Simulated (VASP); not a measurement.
A run of VASP 6.6.1 is set up as follows.

The input INCAR:

```
PREC     = Accurate       # precision mode
ENCUT    = 500            # plane-wave cutoff, eV
EDIFF    = 1E-6           # SCF threshold, eV
ISMEAR   = -1             # smearing method
SIGMA    = 0.1            # smearing width, eV
LREAL    = False          # projectors in reciprocal space
LASPH    = True           # aspherical terms in the spheres
NELM     = 200            # most SCF steps
ALGO     = Normal         # electronic algorithm
ISIF     = 2              # what is computed and relaxed
LWAVE    = False          # write WAVECAR
LCHARG   = True           # write CHGCAR
MAGMOM   = 0 0 0 0 0 0 0 0 0 # initial moments
LORBIT   = 11             # projections on sites
LSORBIT  = True           # spin-orbit coupling
GGA_COMPAT= False        
LORBMOM  = True         
GGA      = PE             # functional
LVHAR    = True         
NBANDS   = 31             # bands
```

The input KPOINTS:

```
regular mesh
0
Gamma
  5 5 3
```

File POSCAR:

```
Te
1.0
    4.4769220100      0.0000000000      0.0000000000
   -2.2384610100      3.8771290000      0.0000000000
    0.0000000000      0.0000000000      5.9488005500
Te
3
Direct
    0.7364000000      0.0000000000      0.3333000000
    0.0000000000      0.7364000000      0.6666300000
    0.2636000000      0.2636000000      0.9999700000
```

Potentials or basis: VASP PAW PBE potentials, release 64 (Te).

Run with:

```bash
$ cat potpaw_PBE.64/Te/POTCAR > POTCAR
$ mpirun -np 1 vasp_ncl > vasp.out
```

Estimate the largest force.

0.291 eV/Å.

Estimate the net moment.

0.00 μB per cell.

Forces in eV/Å, atoms in the order of the input:
```
Te  -0.291  0.000  0.000
Te   0.145 -0.252  0.000
Te   0.145  0.252  0.000
```

A run of the PBE single point with spin-orbit coupling behind this (3 atoms in its input) took 4.3 min of wall time on one MPI rank of Intel Xeon (Emerald Rapids). The host was shared with other jobs.
